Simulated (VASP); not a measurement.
Cd3Se:

```xyz
4
Lattice="-2.0410 2.0410 6.0871 2.0410 -2.0410 6.0871 2.0410 2.0410 -6.0871" Properties=species:S:1:pos:R:3 pbc="T T T"
Cd    0.0000    0.0000    6.0871
Cd    2.0410    0.0000    3.0435
Cd    0.0000    2.0410    3.0435
Se    0.0000    0.0000    0.0000
```

* Program: VASP 6.6.1
* Task: relaxation of cell and atoms
* Functional: PBEsol
* Dispersion: D4
* Potentials or basis: VASP PAW PBE potentials, release 64 (Cd, Se)
* Cutoff: 600 eV
* k mesh: 9 × 9 × 9
* Occupations: fermi-dirac, width 0.05 eV
* Spin: no spin polarisation

At the start: pressure -4.8 GPa; volume 25.36 Å³/atom.

How do energy, volume and symmetry change on relaxing?

Over 8 steps the energy falls by 48.4 meV/atom and the volume is 22.34 Å³/atom (-11.9 %); space group I4/mmm (No. 139, to 0.1 Å) before and after.

Step by step:
```
step  energy change (eV)  largest force (eV/Å)  pressure (GPa)  volume (Å³)
   1              0.0000                0.0000           -4.83       101.42
   2             -0.1703                0.0000            0.52        90.60
   3             -0.1732                0.0000           -0.22        91.67
   4             -0.1836                0.0000           -0.14        90.90
   5             -0.1936                0.0000            0.14        89.23
   6             -0.1936                0.0000            0.16        89.13
   7             -0.1936                0.0000           -0.15        89.55
   8             -0.1937                0.0000            0.00        89.34
```

Final structure:
```xyz
4
Lattice="-1.9758 1.9758 5.7215 1.9758 -1.9758 5.7215 1.9758 1.9758 -5.7215" Properties=species:S:1:pos:R:3 pbc="T T T"
Cd    0.0000    0.0000    5.7215
Cd    1.9758    0.0000    2.8608
Cd    0.0000    1.9758    2.8608
Se    0.0000    0.0000    0.0000
```

Caveat: the PAW data sets were made with another functional, which shifts forces and pressure a little.

Run time: the PBEsol+D4 cell relaxation behind this (4 atoms in its input) took 19 min (wall time) on one MPI rank of Intel Xeon 6975P-C (Granite Rapids). The command was `mpirun -np 1 vasp_std > vasp.out`. The host was shared with other jobs, which can slow a run.
